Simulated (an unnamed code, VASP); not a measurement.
One calculation of Zn, two programs

INCAR

```
SYSTEM = Zn
PREC = Accurate
ENCUT = 520
EDIFF = 1E-6
ISMEAR = -1
SIGMA = 0.1
LREAL = .False.
LASPH = .True.
NELM = 80
ALGO = Normal
ISIF = 2
LWAVE = .False.
LCHARG = .False.
GGA = PE
NBANDS = 32
```

Contents of KPOINTS:

```
Automatic mesh
0
Gamma
  14 7 8
  0 0 0
```

The input POSCAR:

```
Zn
1.0
   -1.3179064512      2.2826809330      0.0000000000
    0.0000000000      0.0000000000      5.0929172529
    3.9537193534      2.2826809330      0.0000000000
Zn
4
Direct
    0.5000000000      0.2500000000      0.1666666670
    0.0000000000      0.2500000000      0.6666666670
    0.0000000000      0.7500000000      0.3333333330
    0.5000000000      0.7500000000      0.8333333330
```

Input for the unnamed code:

```yaml
crystal:
  lattice:
    - [-1.3179064512, 2.282680933, 0.0]
    - [0.0, 0.0, 5.0929172529]
    - [3.9537193534, 2.282680933, 0.0]
  atoms:
    - { symbol: Zn, position: [0.5, 0.25, 0.166666667] }
    - { symbol: Zn, position: [0.0, 0.25, 0.666666667] }
    - { symbol: Zn, position: [0.0, 0.75, 0.333333333] }
    - { symbol: Zn, position: [0.5, 0.75, 0.833333333] }
kpoints:
  mp_grid: { grid: [14, 7, 8] }
scf:
  occupations: { method: fermi_dirac, width: 0.1 }
hamiltonian:
  xc: pbe
  pseudopotentials: { kind: all_electron, lapw: { basis_error: 0.001 } }
output:
  forces: true
  stress: true
  eigenvalues: true
```

Alike in both runs: task single point; functional PBE; k mesh 14 × 7 × 8; occupations fermi-dirac, width 0.1 eV; no spin polarisation.

|  | VASP | unnamed code |
| --- | --- | --- |
| version | VASP 6.6.1 | unnamed code |
| potentials or method | VASP PAW PBE potentials, release 64 (Zn), cutoff 520 eV | all-electron LAPW, scalar-relativistic |

VASP gave:

| Quantity | Value |
| --- | --- |
| pressure (GPa) | 0.5 |
| traceless stress, the component that is largest in VASP (GPa) | -0.72 |

**Question.** What did the unnamed code give for the same quantities?

**Answer.** Pressure (GPa): 0.1; traceless stress, the component that is largest in VASP (GPa): -0.54.

The unnamed code ran all-electron here, and VASP with PAW potentials.

How long it took:

- unnamed code: 54 s of wall time on 2 threads of an Arm Neoverse V2, started by `dft run input.yaml --threads 2 --pin off --max-ram 4096MiB --backend cpu --events-out ev --progress --plain --runs-dir out`.

Each time is that of a single run on a host shared with other jobs, which can slow it. A run may also have computed things that aren't shown. The unnamed code was a development build.
